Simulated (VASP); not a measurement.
Wanted: the native input for a VASP 6.6.1 run.

```
Task                   : single point
Functional             : PBE
Dispersion             : D3(BJ)
Potentials or basis    : VASP PAW PBE potentials, release 64 (Hf_pv, Te)
Cutoff                 : 400 eV
k mesh                 : 12 × 12 × 1
Occupations            : gaussian, width 0.1 eV
Spin                   : no spin polarisation
Dipole correction      : yes
Further INCAR settings : ALGO = Normal; EDIFF = 1e-06; NBANDS = 18; NELMDL = -8
```

The structure of HfTe2 lies in POSCAR:

```
HfTe2
1.0
    3.5920000000      0.0000000000      0.0000000000
   -1.7960000000      3.1107632504      0.0000000000
    0.0000000000      0.0000000000     32.0000000000
Hf Te
1 2
Direct
    0.0000000000      0.0000000000      0.5000000000
    0.3333333333      0.6666666667      0.5619218750
    0.6666666667      0.3333333333      0.4380781250
```

One way to write it, as run:

INCAR

```
SYSTEM = HfTe2
PREC     = Accurate       ! precision mode
ENCUT    = 400            ! plane-wave cutoff, eV
EDIFF    = 1E-6           ! SCF threshold, eV
ISMEAR   = 0              ! smearing method
SIGMA    = 0.1            ! smearing width, eV
LREAL    = .FALSE.        ! projectors in reciprocal space
LASPH    = .TRUE.         ! aspherical terms in the spheres
NELM     = 120            ! most SCF steps
ALGO     = Normal         ! electronic algorithm
ISIF     = 2              ! what is computed and relaxed
LWAVE    = .FALSE.        ! write WAVECAR
LCHARG   = .TRUE.         ! write CHGCAR
LDIPOL   = .TRUE.       
IDIPOL   = 3            
DIPOL    = 0.5 0.5 0.500
GGA      = PE             ! functional
IVDW     = 12             ! dispersion correction
LELF     = .TRUE.         ! ELF
LVHAR    = .TRUE.       
LVACPOTAV= .TRUE.       
NBANDS   = 18             ! bands
GGA_COMPAT= .FALSE.      
NELMDL   = -8
```

KPOINTS

```
regular mesh
0
G
  12 12 1
  0 0 0
```

Potentials or basis: VASP PAW PBE potentials, release 64 (Hf_pv, Te).

The run is started by

```bash
$ cat potpaw_PBE.64/Hf_pv/POTCAR potpaw_PBE.64/Te/POTCAR > POTCAR
$ mpirun -np 1 vasp_std > vasp.out
```

It gave:

```
Largest force              : 0.414 eV/Å
Band gap on the k mesh     : zero (bands 11 and 12 overlap by 1.80 eV)
Dispersion energy per atom : -0.345 eV
```

Caveat: spin-orbit coupling is left out, which moves the levels of the heavy elements.

Run time: 110 s on 1 thread of Intel Xeon 8481C (shared host), peak memory 0.37 GiB.
